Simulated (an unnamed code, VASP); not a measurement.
**One calculation of ZnCd3SO, two programs**

The input INCAR:

```
SYSTEM = ZnCd3SO
PREC = Accurate
ENCUT = 600
EDIFF = 1E-7
ISMEAR = 0
SIGMA = 0.1
LREAL = .FALSE.
LASPH = .TRUE.
NELM = 150
ALGO = Normal
ISIF = 3
LWAVE = .FALSE.
LCHARG = .FALSE.
ISPIN = 2
MAGMOM = 0 0 0 0 0 1
LORBIT = 11
GGA = PE
IBRION = 2
NSW = 90
EDIFFG = -0.04
```

The input KPOINTS:

```
regular mesh
0
G
  4 4 2
  0 0 0
```

The input POSCAR:

```
ZnCd3SO
1.0
    4.0687272600      0.0000000000      0.0000000000
    0.0000000000      4.0687272600      0.0000000000
    0.0000000000      0.0000000000      8.2777982600
Zn Cd S O
1 3 1 1
Direct
    0.5000000000      0.5000000000      0.0000000000
    0.5000000000      0.5000000000      0.2690671800
    0.5000000000      0.5000000000      0.7309328200
    0.0000000000      0.0000000000      0.0000000000
    0.5000000000      0.5000000000      0.5000000000
    0.0000000000      0.0000000000      0.5000000000
```

Input for the unnamed code:

```yaml
crystal:
  lattice:
    - [4.06872726, 0.0, 0.0]
    - [0.0, 4.06872726, 0.0]
    - [0.0, 0.0, 8.27779826]
  atoms:
    - { symbol: Zn, position: [0.5, 0.5, 0.0] }
    - { symbol: Cd, position: [0.5, 0.5, 0.26906718] }
    - { symbol: Cd, position: [0.5, 0.5, 0.73093282] }
    - { symbol: Cd, position: [0.0, 0.0, 0.0] }
    - { symbol: S, position: [0.5, 0.5, 0.5] }
    - { symbol: O, position: [0.0, 0.0, 0.5], spin: 1.0 }
basis:
  ecutwfc: 420
kpoints:
  mp_grid: { grid: [4, 4, 2] }
hamiltonian:
  xc: pbe
scf:
  occupations: { method: gaussian, width: 0.1 }
  lower_state_search: "off"
output:
  forces: true
  stress: true
  eigenvalues: true
  populations: true
magnetization:
  spin_polarized: true
relax:
  adjacent_minimum: "off"
  f_tol: 0.04
  max_steps: 70
  cell: { stress_tol: 0.4 }
```

Alike in both runs: task relaxation of cell and atoms; functional PBE; k mesh 4 × 4 × 2; occupations gaussian, width 0.1 eV; collinear spin.

```csv
,VASP,unnamed code
version,VASP 6.6.1,unnamed code
potentials or method,"VASP PAW PBE potentials, release 64 (Zn, Cd, S, O)","scalar-relativistic, plane waves, PAW"
plane-wave cutoff (eV),600,420
valence electrons in the cell,60,84
```

|  | VASP | unnamed code | unnamed code less VASP |
| --- | --- | --- | --- |
| gap on the k mesh at the Fermi level, each at its own relaxed structure (eV) | none | none | - |
| net moment per atom (μB) | 0.00 | 0.09 | +0.090 |
| size of the moment on the site where the two differ most (μB) | 0.00 | 0.35 | +0.354 |
| relaxed volume (Å³/atom) | 23.04 | 23.10 | +0.060 |
| relaxed length of the cell vector where the two differ most in proportion (Å) | 3.701 | 3.710 | +0.0088 |

Site moments also hang on the region over which each program counts them. A gap of «none» marks a metal or a gap that the smearing closes. VASP's potentials hold 60 valence electrons a cell and the unnamed code's 84, so a difference there can come from the potentials and not from the codes.

The k mesh is coarse, so the values compare programs but aren't converged.

Time and hardware:

|  | unnamed code | VASP |
| --- | --- | --- |
| wall time | 127 s | not given |
| run on | 1 thread | 1 core |
| processor | Intel Xeon 6975P-C (Granite Rapids) | Intel Xeon 8259CL |
| launch command | `dft run input.yaml --threads 1 --pin off --max-ram 2560MiB --backend cpu --events-out ev --progress --plain --runs-dir out` | `mpirun -np 1 vasp_std > vasp.out` |

Each time is that of a single run on a host shared with other jobs, which can slow it. The unnamed code's time covers its whole relaxation, of 13 steps. The unnamed code was a development build. These times show the scale of the cost.
